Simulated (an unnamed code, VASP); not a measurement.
# Sn3TeO2: VASP beside the unnamed code

```
Sn Te O
1.0
     4.26810    0.00000    0.00000
    -2.13405    3.69628    0.00000
     0.00000    0.00000    8.54838
Sn Te O
3 1 2
Direct
  0.00000 0.00000 0.50000
  0.33333 0.66667 0.00000
  0.33333 0.66667 0.50000
  0.00000 0.00000 0.00000
  0.66667 0.33333 0.23765
  0.66667 0.33333 0.76235
```

Change from the starting cell: species swapped into the Ce2CoSi3 type (P-6m2, No. 187).

Alike in both runs: task single point; functional PBE; k mesh 6 × 6 × 2; occupations gaussian, width 0.1 eV; no spin polarisation.

|  | VASP | unnamed code |
| --- | --- | --- |
| version | VASP 6.6.1 | unnamed code |
| potentials or method | VASP PAW PBE potentials, release 64 (Sn_d, Te, O) | scalar-relativistic, plane waves, PAW |
| plane-wave cutoff (eV) | 520 | 420 |
| valence electrons in the cell | 60 | 70 |

|  | VASP | unnamed code | unnamed code less VASP |
| --- | --- | --- | --- |
| gap on the k mesh at the Fermi level (eV) | none | none | - |
| pressure (GPa) | 16.9 | 17.1 | +0.19 |
| traceless stress, the component that is largest in VASP (GPa) | -27.84 | -27.97 | -0.124 |
| rms of the force components (eV/Å) | 0.081 | 0.080 | -0.0011 |

Atom by atom the forces differ by 0.001 eV/Å (rms over components). A gap of «none» marks a metal or a gap that the smearing closes. With one functional, cell and mesh, what is left measures potentials, basis and numerics. VASP's potentials hold 60 valence electrons a cell and the unnamed code's 70, so a difference there can come from the potentials and not from the codes.

The k mesh is coarse, so the values compare programs but aren't converged. Neither program's run includes spin-orbit coupling.

Cost of the runs:

|  | VASP | unnamed code |
| --- | --- | --- |
| wall time | not given | 5.7 s |
| run on | 1 core | 1 thread |
| processor | virtual AMD Turin | Arm Neoverse V2 |
| launch command | `mpirun -np 1 vasp_std > vasp.out` | `dft run input.yaml --threads 1 --pin off --max-ram 2560MiB --backend cpu --events-out ev --progress --plain --runs-dir out` |

Each run was timed once on a host shared with other jobs, which can slow it. A run may also have computed things that aren't shown. The unnamed code was a development build.
